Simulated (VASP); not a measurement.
# Na16Cu (a cell with a defect) in VASP: single point with PBE

Aim: the single point of Na16Cu (a cell with a defect) with PBE.

Program: VASP 6.6.1. These are calculated values, not measurements. Logs are shortened: lines on timing, memory, paths and dates and some standing lists are left out, and cuts for length are marked.

### 1 The cell of the first run

The cell holds a defect, 17 atoms: a = 8.460 Å, b = 8.460 Å, c = 8.460 Å, α = 90.00°, β = 90.00°, γ = 90.00°.

### 2 Single point, PBE

Input file INCAR:

```
PREC = Accurate
ENCUT = 520
EDIFF = 1E-6
ISMEAR = 0
SIGMA = 0.15
LREAL = Auto
LASPH = T
NELM = 100
ALGO = Normal
ISIF = 2
LWAVE = F
LCHARG = T
GGA = PE
LELF = T
LVHAR = T
NBANDS = 76
```

Input file KPOINTS:

```
Automatic mesh
0
Gamma
  2 2 2
```

Input file POSCAR:

```
Na16Cu
1.0
    8.4600000000      0.0000000000      0.0000000000
    0.0000000000      8.4600000000      0.0000000000
    0.0000000000      0.0000000000      8.4600000000
Na Cu
16 1
Direct
    0.0427301418      0.0002278960      0.0036036643
    0.4517225768     -0.0020420804     -0.0485891253
    0.0136070922      0.4997751773      0.0416470449
   -0.0599068558      0.0059082742      0.4397286052
    0.2600742317      0.2305817967      0.3025864066
    0.5001652482      0.5013481087     -0.0006531915
    0.5038483452      0.0002460993      0.5424056738
    0.7151866430      0.2285618203      0.2150416076
   -0.0245185579      0.4984014184      0.4754750591
    0.2563667849      0.7716112293      0.3068736407
    0.2455274232      0.3001053191      0.7454555556
    0.5418478723      0.4997944444      0.5136283688
    0.7182849882      0.7723580378      0.2181280142
    0.8028309693      0.2306926714      0.7597776596
    0.2458596927      0.6949522459      0.7458438534
    0.8071096927      0.7714799054      0.7560949173
    0.1693351064     -0.0028049645      0.6688611111
```

Potentials or basis: VASP PAW PBE potentials, release 64 (Na_pv, Cu).

Started as:

```sh
$ cat potpaw_PBE.64/Na_pv/POTCAR potpaw_PBE.64/Cu/POTCAR > POTCAR
$ mpirun -np 1 vasp_std > vasp.out
```

OUTCAR:

```text
PREC = Accurate
   ENCUT = 520
   EDIFF = 1E-6
   ISMEAR = 0
   LREAL = Auto
   LASPH = T
   NELM = 100
   ISIF = 2
   GGA = PE

 ion  position               nearest neighbor table
   1  0.043  0.000  0.004-
   2  0.452  0.998  0.951-
   3  0.014  0.500  0.042-
   4  0.940  0.006  0.440-  17 2.74
   5  0.260  0.231  0.303-
   6  0.500  0.501  0.999-
   7  0.504  0.000  0.542-
   8  0.715  0.229  0.215-
   9  0.975  0.498  0.475-
  10  0.256  0.772  0.307-
  11  0.246  0.300  0.745-  17 2.72
  12  0.542  0.500  0.514-
  13  0.718  0.772  0.218-
  14  0.803  0.231  0.760-
  15  0.246  0.695  0.746-  17 2.72
  16  0.807  0.771  0.756-
  17  0.169  0.997  0.669-  15 2.72  11 2.72   4 2.74

  LATTYP: Found a simple cubic cell.
 ALAT       =     8.4600000000

  Lattice vectors:

 A1 = (   8.4600000000,   0.0000000000,   0.0000000000)
 A2 = (   0.0000000000,   8.4600000000,   0.0000000000)
 A3 = (   0.0000000000,   0.0000000000,   8.4600000000)

Analysis of symmetry for initial positions (statically):
=====================================================================
 Subroutine PRICEL returns:
 Original cell was already a primitive cell.

 Routine SETGRP: Setting up the symmetry group for a
 simple cubic supercell.

 Subroutine GETGRP returns: Found  1 space group operations
 (whereof  1 operations were pure point group operations)
 out of a pool of 48 trial point group operations.

The static configuration has the point symmetry C_1 .

Analysis of symmetry for dynamics (positions and initial velocities):
=====================================================================
 Subroutine PRICEL returns:
 Original cell was already a primitive cell.

 Routine SETGRP: Setting up the symmetry group for a
 simple cubic supercell.

 Subroutine GETGRP returns: Found  1 space group operations
 (whereof  1 operations were pure point group operations)
 out of a pool of 48 trial point group operations.

The dynamic configuration has the point symmetry C_1 .

 Subroutine INISYM returns: Found  1 space group operations
 (whereof  1 operations are pure point group operations),
 and found     1 'primitive' translations

----------------------------------------------------------------------------------------

                                     Primitive cell

  volume of cell :     605.4957

  direct lattice vectors                    reciprocal lattice vectors
     8.460000000  0.000000000  0.000000000     0.118203310  0.000000000  0.000000000
     0.000000000  8.460000000  0.000000000     0.000000000  0.118203310  0.000000000
     0.000000000  0.000000000  8.460000000     0.000000000  0.000000000  0.118203310

  length of vectors
     8.460000000  8.460000000  8.460000000     0.118203310  0.118203310  0.118203310

  position of ions in fractional coordinates (direct lattice)
     0.042730142  0.000227896  0.003603664
     0.451722577  0.997957920  0.951410875
     0.013607092  0.499775177  0.041647045
     0.940093144  0.005908274  0.439728605
     0.260074232  0.230581797  0.302586407
     0.500165248  0.501348109  0.999346809
[... 9 lines left out ...]
     0.807109693  0.771479905  0.756094917
     0.169335106  0.997195035  0.668861111

  ion indices of the primitive-cell ions
   primitive index   ion index
                 1           1
                 2           2
                 3           3
                 4           4
                 5           5
                 6           6
[... 9 lines left out ...]
                16          16
                17          17

----------------------------------------------------------------------------------------

 KPOINTS: Automatic mesh

Automatic generation of k-mesh.
 Grid dimensions read from file:
 generate k-points for:    2    2    2

 Generating k-lattice:

  Cartesian coordinates                     Fractional coordinates (reciprocal lattice)
     0.059101655  0.000000000  0.000000000     0.500000000  0.000000000  0.000000000
     0.000000000  0.059101655  0.000000000     0.000000000  0.500000000  0.000000000
     0.000000000  0.000000000  0.059101655     0.000000000  0.000000000  0.500000000

  Length of vectors
     0.059101655  0.059101655  0.059101655

  Shift w.r.t. Gamma in fractional coordinates (k-lattice)
     0.000000000  0.000000000  0.000000000

 Subroutine IBZKPT returns following result:
 ===========================================

 Found      8 irreducible k-points:

 Following reciprocal coordinates:
            Coordinates               Weight
  0.000000  0.000000  0.000000      1.000000
  0.500000  0.000000  0.000000      1.000000
  0.000000  0.500000  0.000000      1.000000
  0.000000  0.000000  0.500000      1.000000
  0.500000  0.500000  0.000000      1.000000
  0.000000  0.500000  0.500000      1.000000
  0.500000  0.000000  0.500000      1.000000
  0.500000  0.500000  0.500000      1.000000
   k-points           NKPTS =      8   k-points in BZ     NKDIM =      8   number of bands    NBANDS=     76
   number of dos      NEDOS =    301   number of ions     NIONS =     17
   total plane-waves  NPLWV = 262144
   dimension x,y,z NGX =    64 NGY =   64 NGZ =   64
   dimension x,y,z NGXF=   128 NGYF=  128 NGZF=  128
   ions per type =              16   1
   NGX,Y,Z   is equivalent  to a cutoff of  12.58, 12.58, 12.58 a.u.
   NGXF,Y,Z  is equivalent  to a cutoff of  25.15, 25.15, 25.15 a.u.
 SYSTEM =  unknown system
   PREC   = accura    normal or accurate (medium, high low for compatibility)
   ISTART =      0    job   : 0-new  1-cont  2-samecut
   ICHARG =      2    charge: 1-file 2-atom 10-const
   ISPIN  =      1    spin polarized calculation?
   LNONCOLLINEAR =      F non collinear calculations
   LSORBIT =      F    spin-orbit coupling
   LASPH  =      T    aspherical Exc in radial PAW
   ENCUT  =  520.0 eV  38.22 Ry    6.18 a.u.  15.73 15.73 15.73*2*pi/ulx,y,z
   NELM   =    100;   NELMIN=  2; NELMDL= -5     # of ELM steps
   EDIFF  = 0.1E-05   stopping-criterion for ELM
   LREAL  =      T    real-space projection
   EDIFFG = 0.1E-04   stopping-criterion for IOM
   NSW    =      0    number of steps for IOM
   IBRION =     -1    ionic relax: 0-MD 1-quasi-New 2-CG
   NFREE  =      0    steps in history (QN), initial steepest desc. (CG)
   ISIF   =      2    stress and relaxation
   ISYM   =      2    0-nonsym 1-usesym 2-fastsym
   POTIM  = 0.5000    time-step for ionic-motion
   TEBEG  =    0.0;   TEEND  =   0.0 temperature during run
   PSTRESS=    0.0 pullay stress
   NELECT =     123.0000    total number of electrons
   NUPDOWN=      -1.0000    fix difference up-down
   EMIN   =  10.00;   EMAX   =-10.00  energy-range for DOS
   EFERMI =   0.00;   METHOD = LEGACY
   ISMEAR =     0;   SIGMA  =   0.15  broadening in eV -4-tet -1-fermi 0-gaus
   EFERMI_NEDOS =   21; number of points for ismear=-14 and -15
   IALGO  =     38    algorithm
   IMIX   =      4    mixing-type and parameters
     AMIX     =   0.40;   BMIX     =  1.00
     AMIX_MAG =   1.60;   BMIX_MAG =  1.00
  volume/ion in A,a.u.               =      35.62       240.36
  Fermi-wavevector in a.u.,A,eV,Ry     =   0.962364  1.818605 12.600968  0.926145
  Thomas-Fermi vector in A             =   2.091817
   LORBIT       =      0    0 simple, 1 ext, 2 COOP (PROOUT), +10 PAW based schemes
   GGA     = PE    functional components
   LHFCALC =     F    Hartree Fock is set to
   AEXX    =    0.0000 exact exchange contribution
   IVDW    =     0    specifies the selected vdW correction
   LEPSILON=     F    determine dielectric tensor
   LRPA    =     F    only Hartree local field effects (RPA)
 non-spin polarized calculation
 Gauss-broadening in eV      SIGMA  =   0.15
  energy-cutoff  :      520.00
  volume of cell :      605.50
 maximum number of plane-waves:     16384
 NGX is ok and might be reduce to    64

 number of electron     122.9999984 magnetization

 Free energy of the ion-electron system (eV)
  ---------------------------------------------------
  ext. energy  EPLUGINS =         0.00000000
  ---------------------------------------------------
  free energy    TOTEN  =       -23.59320333 eV

  energy without entropy =      -23.44273341  energy(sigma->0) =      -23.51796837

 E-fermi :   0.2724     XC(G=0):  -6.6231

 val. band max:        0.2604252986   @ k =   0.5000   0.5000   0.0000
 cond. band min:       0.2865910258   @ k =   0.5000   0.0000   0.5000
 fundamental gap:      0.0261657272
 Fermi energy:         0.2723913417

 k-point     1 :       0.0000    0.0000    0.0000
  band No.  band energies     occupation
      1     -24.7073      2.00000
      2     -24.6988      2.00000
      3     -24.6878      2.00000
      4     -24.6153      2.00000
      5     -24.6093      2.00000
      6     -24.6089      2.00000
[... 65 lines left out ...]
     72       1.6940      0.00000
     73       2.8812      0.00000

 k-point     2 :       0.5000    0.0000    0.0000
  band No.  band energies     occupation
      1     -24.7073      2.00000
      2     -24.6988      2.00000
      3     -24.6878      2.00000
      4     -24.6154      2.00000
      5     -24.6094      2.00000
      6     -24.6087      2.00000
[... 65 lines left out ...]
     72       2.0925      0.00000
     73       2.1623      0.00000

 k-point     3 :       0.0000    0.5000    0.0000
  band No.  band energies     occupation
      1     -24.7073      2.00000
      2     -24.6988      2.00000
      3     -24.6878      2.00000
      4     -24.6149      2.00000
      5     -24.6090      2.00000
      6     -24.6086      2.00000
[... 65 lines left out ...]
     72       2.1186      0.00000
     73       2.1240      0.00000

 k-point     4 :       0.0000    0.0000    0.5000
  band No.  band energies     occupation
      1     -24.7073      2.00000
      2     -24.6988      2.00000
      3     -24.6878      2.00000
      4     -24.6154      2.00000
      5     -24.6094      2.00000
      6     -24.6088      2.00000
[... 65 lines left out ...]
     72       2.0928      0.00000
     73       2.1624      0.00000

 k-point     5 :       0.5000    0.5000    0.0000
  band No.  band energies     occupation
      1     -24.7072      2.00000
      2     -24.6988      2.00000
      3     -24.6878      2.00000
      4     -24.6150      2.00000
      5     -24.6091      2.00000
      6     -24.6085      2.00000
[... 65 lines left out ...]
     72       2.5871      0.00000
     73       2.7020      0.00000

 k-point     6 :       0.0000    0.5000    0.5000
  band No.  band energies     occupation
      1     -24.7072      2.00000
      2     -24.6988      2.00000
      3     -24.6878      2.00000
      4     -24.6150      2.00000
      5     -24.6089      2.00000
      6     -24.6087      2.00000
[... 65 lines left out ...]
     72       2.5869      0.00000
     73       2.7015      0.00000

 k-point     7 :       0.5000    0.0000    0.5000
  band No.  band energies     occupation
      1     -24.7072      2.00000
      2     -24.6988      2.00000
      3     -24.6878      2.00000
      4     -24.6155      2.00000
      5     -24.6093      2.00000
      6     -24.6088      2.00000
[... 65 lines left out ...]
     72       2.6131      0.00000
     73       2.7264      0.00000

 k-point     8 :       0.5000    0.5000    0.5000
  band No.  band energies     occupation
      1     -24.7072      2.00000
      2     -24.6988      2.00000
      3     -24.6878      2.00000
      4     -24.6150      2.00000
      5     -24.6090      2.00000
      6     -24.6087      2.00000
[... 65 lines left out ...]
     72       2.6487      0.00000
     73       2.6784      0.00000
 [bands above 73 left out]

------------------------ aborting loop because EDIFF is reached ----------------------------------------

  FORCE on cell =-STRESS in cart. coord.  units (eV):
  Direction    XX          YY          ZZ          XY          YZ          ZX
  --------------------------------------------------------------------------------------
  -------------------------------------------------------------------------------------
  Total        0.0172833      0.8157426      0.0068664     -0.0497864     -0.0499139      1.3745366
  in kB        0.0457326      2.1585029      0.0181689     -0.1317378     -0.1320752      3.6371046
  external PRESSURE =       0.7408015 kB  Pullay stress =       0.0000000 kB

 VOLUME and BASIS-vectors are now :
 -----------------------------------------------------------------------------
  energy-cutoff  :      520.00
  volume of cell :      605.50
      direct lattice vectors                 reciprocal lattice vectors
     8.460000000  0.000000000  0.000000000     0.118203310  0.000000000  0.000000000
     0.000000000  8.460000000  0.000000000     0.000000000  0.118203310  0.000000000
     0.000000000  0.000000000  8.460000000     0.000000000  0.000000000  0.118203310

 POSITION                                       TOTAL-FORCE (eV/Angst)
 -----------------------------------------------------------------------------------
      0.36150      0.00193      0.03049        -0.002141     -0.000196      0.003417
      3.82157      8.44272      8.04894         0.007813     -0.001254      0.007418
      0.11512      4.22810      0.35233         0.000023     -0.000243      0.000239
      7.95319      0.04998      3.72010         0.011461      0.001697      0.012500
      2.20023      1.95072      2.55988        -0.003632     -0.000059     -0.003409
      4.23140      4.24140      8.45447         0.003231      0.000683      0.003796
[... 9 lines left out ...]
      6.82815      6.52672      6.39656        -0.004038      0.001863     -0.002730
      1.43258      8.43627      5.65856        -0.001062     -0.004442     -0.000632
 -----------------------------------------------------------------------------------
    total drift:                               -0.000137     -0.001707     -0.000372

  FREE ENERGIE OF THE ION-ELECTRON SYSTEM (eV)
  ---------------------------------------------------
  free  energy   TOTEN  =       -23.5932033339 eV

  energy  without entropy=      -23.4427334142  energy(sigma->0) =      -23.51796837
```

Run time: 9.7 min. Hardware: 1 thread of Intel Xeon 8481C, shared host; peak memory 0.66 GiB.

What came out:

```
Free energy            : -23.5932 eV
Pressure               : 0.1 GPa
Largest force          : 0.017 eV/Å
Band gap on the k mesh : zero (an odd number of electrons rules out a gap without spin polarisation)
```

Forces in eV/Å, atoms in the order of the input:
```
Na  -0.002  0.000  0.003
Na   0.008 -0.001  0.007
Na   0.000  0.000  0.000
Na   0.011  0.002  0.013
Na  -0.004  0.000 -0.003
Na   0.003  0.001  0.004
Na   0.005  0.000 -0.001
Na  -0.008  0.008 -0.008
Na   0.002 -0.002  0.001
Na  -0.003  0.000 -0.004
Na   0.002  0.014  0.002
Na   0.000  0.000  0.000
Na  -0.007 -0.009 -0.007
Na  -0.004 -0.002 -0.003
Na   0.000 -0.007 -0.001
Na  -0.004  0.002 -0.003
Cu  -0.001 -0.004 -0.001
```

Stress tensor (GPa, compression positive):
```
 0.00 -0.01  0.36
-0.01  0.22 -0.01
 0.36 -0.01  0.00
```

Caveat: the k points lie up to 0.37 Å⁻¹ apart, too coarse for converged energies and pressures of a metal.

The gap in the log of VASP goes by the Fermi energy; the results here count the filled bands.